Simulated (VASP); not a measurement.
Write the native input for VASP 6.6.1 that does the following.

- Task: relaxation of cell and atoms
- Functional: PBEsol
- Potentials or basis: VASP PAW PBE potentials, release 64 (La)
- Cutoff: 500 eV
- k mesh: 15 × 15 × 15
- Occupations: fermi-dirac, width 0.08 eV
- Spin: no spin polarisation
- Dipole correction: no
- Further INCAR settings: ALGO = Normal; EDIFF = 1e-07; IBRION = 2; EDIFFG = -0.005; NSW = 60; ISIF = 3

The structure of La lies in POSCAR:

```
La
1.0
   -2.0447017656      2.0447017656      2.0447017656
    2.0447017656     -2.0447017656      2.0447017656
    2.0447017656      2.0447017656     -2.0447017656
La
1
Direct
    0.0000000000      0.0000000000      0.0000000000
```

This isn't the form of La at room conditions, which is double hcp.

These files were run (other wordings do the same):

INCAR

```
ALGO = Normal
EDIFF = 1E-7
EDIFFG = -0.005
ENCUT = 500
GGA = PS
GGA_COMPAT = F
IBRION = 2
ISIF = 3
ISMEAR = -1
LASPH = T
LCHARG = F
LMAXMIX = 6
LREAL = F
LWAVE = F
NELM = 200
NELMIN = 4
NSW = 60
PREC = Accurate
SIGMA = 0.08
```

KPOINTS

```
k-points
0
Gamma
  15 15 15
```

Potentials or basis: VASP PAW PBE potentials, release 64 (La).

Launch:

```console
$ cat potpaw_PBE.64/La/POTCAR > POTCAR
$ mpirun -np 1 vasp_std > vasp.out
```

Results of the run:

```yaml
Relaxed_volume: 34.83 Å³/atom
Relaxed_cell: a = 3.563 Å, b = 3.563 Å, c = 3.563 Å, α = 109.47°, β = 109.47°, γ = 109.47°
Space_group_after_relaxing_to_0.1_Å: Im-3m (No. 229)
Energy_gained_by_relaxing: 1.1 meV/atom
Ionic_steps: 3
Pressure_after_relaxing: 0.0 GPa
Band_gap_on_the_k_mesh: zero (an odd number of electrons rules out a gap without spin polarisation)
```

Caveat: the PAW data sets were made with another functional, which shifts forces and pressure a little; spin-orbit coupling is left out, which moves the levels of the heavy elements.

Wall time 110 s on 1 thread of Intel Xeon 8481C (shared host), peak memory 0.21 GiB.
